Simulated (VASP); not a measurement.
# Au (P6_3/mmc) in VASP: notebook

Au is run at these levels: PBE; tasks: single point.

Program: VASP 6.6.1. These are calculated values, not measurements. Logs are shortened: lines on timing, memory, paths and dates and some standing lists are left out, and cuts for length are marked.

### Step 1. The cell of the first run

It takes space group P6_3/mmc (No. 194, hexagonal). The conventional cell has a = 2.796 Å, b = 2.796 Å, c = 9.348 Å, α = 90.00°, β = 90.00°, γ = 120.00°. Au (site symmetry -3m) has 12 Au at 2.80 to 2.84 Å within 3.7 Å. Au (site symmetry -6m2) has 12 Au at 2.80 to 2.84 Å within 3.7 Å.

This isn't the form of Au at room conditions, which is fcc.

### Step 2. Single point, PBE (15.82 Å³/atom)

INCAR reads:

```
SYSTEM = Au
  ALGO = Normal
  EDIFF = 1E-6
  ENCUT = 520
  GGA = PE
  ISIF = 2
  ISMEAR = -1
  LASPH = .True.
  LCHARG = .True.
  LELF = .True.
  LREAL = .False.
  LVHAR = .True.
  LWAVE = .False.
  NBANDS = 30
  NELM = 80
  PREC = Accurate
  SIGMA = 0.1
```

KPOINTS reads:

```
k-points
0
Gamma
  16 16 5
  0 0 0
```

POSCAR reads:

```
Au
1.0
    2.7962569959      0.0000000000      0.0000000000
   -1.3981284979      2.4216295940      0.0000000000
    0.0000000000      0.0000000000      9.3476071077
Au
4
Direct
    1.0000000000      1.0000000000      0.0000000000
    1.0000000000      0.0000000000      0.5000000000
    0.3333333333      0.6666666667      0.2500000000
    0.6666666667      0.3333333333      0.7500000000
```

Potentials or basis: VASP PAW PBE potentials, release 64 (Au).

Run with:

```
$ cat potpaw_PBE.64/Au/POTCAR > POTCAR
$ mpirun -np 1 vasp_std > vasp.out
```

OUTCAR:

```text
SYSTEM = Au
   EDIFF = 1E-6
   ENCUT = 520
   GGA = PE
   ISIF = 2
   ISMEAR = -1
   LASPH = .True.
   LREAL = .False.
   NELM = 80
   PREC = Accurate

 ion  position               nearest neighbor table
   1  0.000  0.000  0.000-   3 2.84   4 2.84   4 2.84   3 2.84   4 2.84   3 2.84
   2  0.000  0.000  0.500-   3 2.84   4 2.84   4 2.84   3 2.84   4 2.84   3 2.84
   3  0.333  0.667  0.250-   1 2.84   2 2.84   1 2.84   2 2.84   1 2.84   2 2.84
   4  0.667  0.333  0.750-   1 2.84   2 2.84   1 2.84   2 2.84   1 2.84   2 2.84

  LATTYP: Found a hexagonal cell.
 ALAT       =     2.7962569959
 C/A-ratio  =     3.3428998556

  Lattice vectors:

 A1 = (   2.7962569959,   0.0000000000,   0.0000000000)
 A2 = (  -1.3981284979,   2.4216295940,   0.0000000000)
 A3 = (   0.0000000000,   0.0000000000,   9.3476071077)

Analysis of symmetry for initial positions (statically):
=====================================================================
 Subroutine PRICEL returns:
 Original cell was already a primitive cell.

 Routine SETGRP: Setting up the symmetry group for a
 hexagonal supercell.

 Subroutine GETGRP returns: Found 24 space group operations
 (whereof 12 operations were pure point group operations)
 out of a pool of 24 trial point group operations.

The static configuration has the point symmetry D_3d.
 The point group associated with its full space group is D_6h.

Analysis of symmetry for dynamics (positions and initial velocities):
=====================================================================
 Subroutine PRICEL returns:
 Original cell was already a primitive cell.

 Routine SETGRP: Setting up the symmetry group for a
 hexagonal supercell.

 Subroutine GETGRP returns: Found 24 space group operations
 (whereof 12 operations were pure point group operations)
 out of a pool of 24 trial point group operations.

The dynamic configuration has the point symmetry D_3d.
 The point group associated with its full space group is D_6h.

 Subroutine INISYM returns: Found 24 space group operations
 (whereof 12 operations are pure point group operations),
 and found     1 'primitive' translations

----------------------------------------------------------------------------------------

                                     Primitive cell

  volume of cell :      63.2973

  direct lattice vectors                    reciprocal lattice vectors
     2.796256996  0.000000000  0.000000000     0.357620920  0.206472535  0.000000000
    -1.398128498  2.421629594  0.000000000     0.000000000  0.412945069  0.000000000
     0.000000000  0.000000000  9.347607108     0.000000000  0.000000000  0.106979250

  length of vectors
     2.796256996  2.796256996  9.347607108     0.412945069  0.412945069  0.106979250

  position of ions in fractional coordinates (direct lattice)
     0.000000000  0.000000000  0.000000000
     0.000000000  0.000000000  0.500000000
     0.333333333  0.666666667  0.250000000
     0.666666667  0.333333333  0.750000000

  ion indices of the primitive-cell ions
   primitive index   ion index
                 1           1
                 2           2
                 3           3
                 4           4

----------------------------------------------------------------------------------------

 KPOINTS: k-points

Automatic generation of k-mesh.
 Grid dimensions read from file:
 generate k-points for:   16   16    5

 Generating k-lattice:

  Cartesian coordinates                     Fractional coordinates (reciprocal lattice)
     0.022351308  0.012904533  0.000000000     0.062500000  0.000000000  0.000000000
     0.000000000  0.025809067  0.000000000     0.000000000  0.062500000  0.000000000
     0.000000000  0.000000000  0.021395850     0.000000000  0.000000000  0.200000000

  Length of vectors
     0.025809067  0.025809067  0.021395850

  Shift w.r.t. Gamma in fractional coordinates (k-lattice)
     0.000000000  0.000000000  0.000000000

 Subroutine IBZKPT returns following result:
 ===========================================

 Found     90 irreducible k-points:

 Following reciprocal coordinates:
            Coordinates               Weight
  0.000000  0.000000  0.000000      1.000000
  0.062500 -0.000000  0.000000      6.000000
  0.125000 -0.000000  0.000000      6.000000
  0.187500  0.000000  0.000000      6.000000
  0.250000 -0.000000  0.000000      6.000000
  0.312500 -0.000000  0.000000      6.000000
[... 16 lines left out ...]
  0.187500  0.187500  0.000000      6.000000
  0.250000  0.187500  0.000000     12.000000
 [... further k-points ...]
   k-points           NKPTS =     90   k-points in BZ     NKDIM =     90   number of bands    NBANDS=     30
   number of dos      NEDOS =    301   number of ions     NIONS =      4
   total plane-waves  NPLWV =  40320
   dimension x,y,z NGX =    24 NGY =   24 NGZ =   70
   dimension x,y,z NGXF=    48 NGYF=   48 NGZF=  140
   ions per type =               4
   NGX,Y,Z   is equivalent  to a cutoff of  14.27, 14.27, 12.45 a.u.
   NGXF,Y,Z  is equivalent  to a cutoff of  28.54, 28.54, 24.90 a.u.
 SYSTEM =  Au
   PREC   = accura    normal or accurate (medium, high low for compatibility)
   ISTART =      0    job   : 0-new  1-cont  2-samecut
   ICHARG =      2    charge: 1-file 2-atom 10-const
   ISPIN  =      1    spin polarized calculation?
   LNONCOLLINEAR =      F non collinear calculations
   LSORBIT =      F    spin-orbit coupling
   LASPH  =      T    aspherical Exc in radial PAW
   ENCUT  =  520.0 eV  38.22 Ry    6.18 a.u.   5.20  5.20 17.38*2*pi/ulx,y,z
   NELM   =     80;   NELMIN=  2; NELMDL= -5     # of ELM steps
   EDIFF  = 0.1E-05   stopping-criterion for ELM
   LREAL  =      F    real-space projection
   EDIFFG = 0.1E-04   stopping-criterion for IOM
   NSW    =      0    number of steps for IOM
   IBRION =     -1    ionic relax: 0-MD 1-quasi-New 2-CG
   NFREE  =      0    steps in history (QN), initial steepest desc. (CG)
   ISIF   =      2    stress and relaxation
   ISYM   =      2    0-nonsym 1-usesym 2-fastsym
   POTIM  = 0.5000    time-step for ionic-motion
   TEBEG  =    0.0;   TEEND  =   0.0 temperature during run
   PSTRESS=    0.0 pullay stress
   NELECT =      44.0000    total number of electrons
   NUPDOWN=      -1.0000    fix difference up-down
   EMIN   =  10.00;   EMAX   =-10.00  energy-range for DOS
   EFERMI =   0.00;   METHOD = LEGACY
   ISMEAR =    -1;   SIGMA  =   0.10  broadening in eV -4-tet -1-fermi 0-gaus
   EFERMI_NEDOS =   21; number of points for ismear=-14 and -15
   IALGO  =     38    algorithm
   IMIX   =      4    mixing-type and parameters
     AMIX     =   0.40;   BMIX     =  1.00
     AMIX_MAG =   1.60;   BMIX_MAG =  1.00
  volume/ion in A,a.u.               =      15.82       106.79
  Fermi-wavevector in a.u.,A,eV,Ry     =   1.450209  2.740498 28.614502  2.103107
  Thomas-Fermi vector in A             =   2.567847
   LORBIT       =      0    0 simple, 1 ext, 2 COOP (PROOUT), +10 PAW based schemes
   GGA     = PE    functional components
   LHFCALC =     F    Hartree Fock is set to
   AEXX    =    0.0000 exact exchange contribution
   IVDW    =     0    specifies the selected vdW correction
   LEPSILON=     F    determine dielectric tensor
   LRPA    =     F    only Hartree local field effects (RPA)
 non-spin polarized calculation
  energy-cutoff  :      520.00
  volume of cell :       63.30
 maximum number of plane-waves:      1721
 NGX is ok and might be reduce to    24

 number of electron      44.0000007 magnetization

 Free energy of the ion-electron system (eV)
  ---------------------------------------------------
  ext. energy  EPLUGINS =         0.00000000
  ---------------------------------------------------
  free energy    TOTEN  =       -12.28747655 eV

  energy without entropy =      -12.24615390  energy(sigma->0) =      -12.26681522

 E-fermi :  10.7733     XC(G=0): -13.1659

 val. band max:       10.7672504171   @ k =   0.5000  -0.0000   0.0000
 cond. band min:      10.7747026126   @ k =   0.2500   0.2500   0.4000
 fundamental gap:      0.0074521954
 Fermi energy:        10.7732649640

 k-point     1 :       0.0000    0.0000    0.0000
  band No.  band energies     occupation
      1       0.0940      2.00000
      2       1.9042      2.00000
      3       1.9137      2.00000
      4       2.6622      2.00000
      5       5.4208      2.00000
      6       5.4318      2.00000
[... 22 lines left out ...]
     29      25.2491      0.00000
     30      26.2148      0.00000

 k-point     2 :       0.0625   -0.0000    0.0000
  band No.  band energies     occupation
      1       0.2269      2.00000
      2       2.0316      2.00000
      3       2.0409      2.00000
      4       2.7756      2.00000
      5       5.2723      2.00000
      6       5.3548      2.00000
[... 22 lines left out ...]
     29      25.3818      0.00000
     30      26.2943      0.00000

 k-point     3 :       0.1250   -0.0000    0.0000
  band No.  band energies     occupation
      1       0.6139      2.00000
      2       2.3880      2.00000
      3       2.3964      2.00000
      4       3.0894      2.00000
      5       4.9808      2.00000
      6       5.1609      2.00000
[... 22 lines left out ...]
     29      25.5479      0.00000
     30      25.9990      0.00000

 k-point     4 :       0.1875    0.0000    0.0000
  band No.  band energies     occupation
      1       1.2140      2.00000
      2       2.8668      2.00000
      3       2.8725      2.00000
      4       3.5002      2.00000
      5       4.7007      2.00000
      6       4.9169      2.00000
[... 22 lines left out ...]
     29      24.9190      0.00000
     30      25.0062      0.00000

 k-point     5 :       0.2500   -0.0000    0.0000
  band No.  band energies     occupation
      1       1.9327      2.00000
      2       3.2151      2.00000
      3       3.2230      2.00000
      4       3.7586      2.00000
      5       4.5252      2.00000
      6       4.6497      2.00000
[... 22 lines left out ...]
     29      23.7593      0.00000
     30      23.9675      0.00000
[... 526 lines left out ...]
     29      19.2040      0.00000
     30      21.2294      0.00000

 k-point    22 :       0.4375    0.1250    0.0000
  band No.  band energies     occupation
      1       3.1126      2.00000
      2       3.1869      2.00000
      3       3.5271      2.00000
      4       3.9850      2.00000
      5       4.1972      2.00000
      6       4.5597      2.00000
[... 22 lines left out ...]
     29      19.7646      0.00000
     30      20.5348      0.00000

 k-point    23 :       0.1875    0.1875    0.0000
  band No.  band energies     occupation
      1       3.0024      2.00000
      2       3.6574      2.00000
      3       3.6824      2.00000
      4       4.3755      2.00000
      5       4.4883      2.00000
      6       4.5046      2.00000
[... 22 lines left out ...]
     29      21.7647      0.00000
     30      22.4940      0.00000

 k-point    24 :       0.2500    0.1875    0.0000
  band No.  band energies     occupation
      1       3.4975      2.00000
      2       3.6727      2.00000
      3       3.8456      2.00000
      4       4.2106      2.00000
      5       4.3361      2.00000
      6       4.6296      2.00000
[... 22 lines left out ...]
     29      20.0242      0.00000
     30      21.5839      0.00000

 [... further k-points ...]
[... 5 lines left out ...]
  --------------------------------------------------------------------------------------
  -------------------------------------------------------------------------------------
  Total       10.3531109     10.3531109      9.5691745      0.0000000      0.0000000      0.0000000
  in kB      262.0572614    262.0572614    242.2143143      0.0000000      0.0000000      0.0000000
  external PRESSURE =     255.4429457 kB  Pullay stress =       0.0000000 kB

 VOLUME and BASIS-vectors are now :
 -----------------------------------------------------------------------------
  energy-cutoff  :      520.00
  volume of cell :       63.30
      direct lattice vectors                 reciprocal lattice vectors
     2.796256996  0.000000000  0.000000000     0.357620920  0.206472535  0.000000000
    -1.398128498  2.421629594  0.000000000     0.000000000  0.412945069  0.000000000
     0.000000000  0.000000000  9.347607108     0.000000000  0.000000000  0.106979250

 POSITION                                       TOTAL-FORCE (eV/Angst)
 -----------------------------------------------------------------------------------
      0.00000      0.00000      0.00000        -0.000000      0.000000     -0.000000
      0.00000      0.00000      4.67380         0.000000      0.000000     -0.000000
     -0.00000      1.61442      2.33690        -0.000000      0.000000     -0.000000
      1.39813      0.80721      7.01071        -0.000000      0.000000      0.000000
 -----------------------------------------------------------------------------------
    total drift:                               -0.000000      0.000000      0.000000

  FREE ENERGIE OF THE ION-ELECTRON SYSTEM (eV)
  ---------------------------------------------------
  free  energy   TOTEN  =       -12.2874765518 eV

  energy  without entropy=      -12.2461538961  energy(sigma->0) =      -12.26681522
```

Wall time 54 s (1 thread of Intel Xeon 6975P-C (Granite Rapids), shared host); peak memory 0.27 GiB.

Results:

```
Free energy            : -12.2875 eV
Pressure               : 25.5 GPa
Band gap on the k mesh : zero (bands 22 and 23 overlap by 5.49 eV)
```

Levels at points of the mesh, in eV from the Fermi level:
| k point | band 20 | band 21 | band 22 | band 23 | band 24 | band 25 | band 26 | band 27 |
| --- | --- | --- | --- | --- | --- | --- | --- | --- |
| (0.00, 0.00, 0.00) | -2.82 | -2.82 | -2.17 | -2.17 | -1.50 | 3.14 | 11.10 | 11.26 |
| (0.50, 0.00, 0.00) | -1.73 | -0.85 | -0.01 | 1.24 | 1.55 | 4.11 | 4.28 | 6.34 |

Caveat: the cell stands under pressure; spin-orbit coupling is left out, which moves the levels of the heavy elements.

[end of part 1 of 2]

The gap in the log of VASP goes by the Fermi energy; the results here count the filled bands.